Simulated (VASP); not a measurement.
Write the native input for VASP 6.6.1 that does the following.

```yaml
Task: single point
Functional: PBEsol
Potentials_or_basis: VASP PAW PBE potentials, release 64 (Sn_d, O)
Cutoff: 520 eV
k_mesh: 12 × 12 × 10
Occupations: gaussian, width 0.15 eV
Spin: no spin polarisation
Dipole_correction: no
Further_INCAR_settings: ALGO = Normal; EDIFF = 1e-06; NBANDS = 28
```

The structure of SnO lies in POSCAR:

```
SnO
1.0
    3.8258936214     -0.0005059005      0.0118848560
   -0.0005059005      3.7838979460      0.0186127959
    0.0148450266      0.0232487000      4.7941324482
Sn O
2 2
Direct
   -0.0210293412      0.5186185148      0.2196747329
    0.5194235431     -0.0143247979      0.7883141035
   -0.0624028911      0.0094753915      0.0283650211
    0.5640086891      0.4862308917     -0.0363538575
```

This cell differs from its parent crystal: atoms moved at random and the cell strained at random.

The input as run:

INCAR

```
SYSTEM = SnO
ALGO = Normal
EDIFF = 1E-6
ENCUT = 520
GGA = PS
ISIF = 2
ISMEAR = 0
KPAR = 4
LASPH = .TRUE.
LCHARG = .FALSE.
LREAL = .FALSE.
LWAVE = .FALSE.
NBANDS = 28
NELM = 100
PREC = Accurate
SIGMA = 0.15
```

KPOINTS

```
k-points
0
G
  12 12 10
  0 0 0
```

Potentials or basis: VASP PAW PBE potentials, release 64 (Sn_d, O).

Launch:

```bash
$ cat potpaw_PBE.64/Sn_d/POTCAR potpaw_PBE.64/O/POTCAR > POTCAR
$ mpirun -np 4 vasp_std > vasp.out
```

Results of the run:

The pressure is 16.2 GPa and the largest force is 3.999 eV/Å. The band gap on the k mesh is 0.28 eV (least direct gap 1.27 eV).

Caveat: the cell differs from its parent crystal (atoms moved at random and the cell strained at random); the stress differs along the axes, from 12 to 23 GPa; semilocal functionals underestimate gaps, and a narrow one can read as zero; the PAW data sets were made with another functional, which shifts forces and pressure a little; spin-orbit coupling is left out, which moves the levels of the heavy elements.

Run time: 5.2 min on 4 MPI ranks on Oxide Virtual Turin-like Processor, with other jobs on the host, peak memory 1 GiB a rank.
